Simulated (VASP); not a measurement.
Here is a VASP 6.6.1 calculation.

INCAR

```
PREC = Accurate
ENCUT = 600
EDIFF = 1E-6
ISMEAR = 0
SIGMA = 0.1
LREAL = F
LASPH = T
NELM = 80
ALGO = Normal
ISIF = 3
LWAVE = F
LCHARG = F
GGA = PE
IBRION = 2
NSW = 100
EDIFFG = -0.01
```

Contents of KPOINTS:

```
Automatic mesh
0
Gamma
  18 18 18
```

The input POSCAR:

```
ZnBr
1.0
    2.0870193309      1.2049411725      3.3303098874
   -2.0870193309      1.2049411725      3.3303098874
    0.0000000000     -2.4098823449      3.3303098874
Zn Br
1 1
Direct
    0.0000000000      0.0000000000      0.0000000000
    0.5000000000      0.5000000000      0.5000000000
```

Potentials or basis: VASP PAW PBE potentials, release 64 (Zn, Br).

The run is started by

```bash
$ cat potpaw_PBE.64/Zn/POTCAR potpaw_PBE.64/Br/POTCAR > POTCAR
$ mpirun -np 1 vasp_std > vasp.out
```

(1) Estimate the relaxed volume.

(2) Predict the relaxed cell.

(3) Estimate the band gap on the k mesh.

Results:

(1) 24.98 Å³/atom.

(2) a = 4.135 Å, b = 4.135 Å, c = 4.135 Å, α = 59.97°, β = 59.97°, γ = 59.97°.

(3) zero (an odd number of electrons rules out a gap without spin polarisation).

Caveat: an odd number of electrons without spin polarisation forces a metal; a magnetic or distorted state may lie lower.

The PBE cell relaxation behind this (2 atoms in its input) took 57 min (wall time) on one MPI rank of Intel Xeon 8259CL. The host was shared with other jobs, which can slow a run.
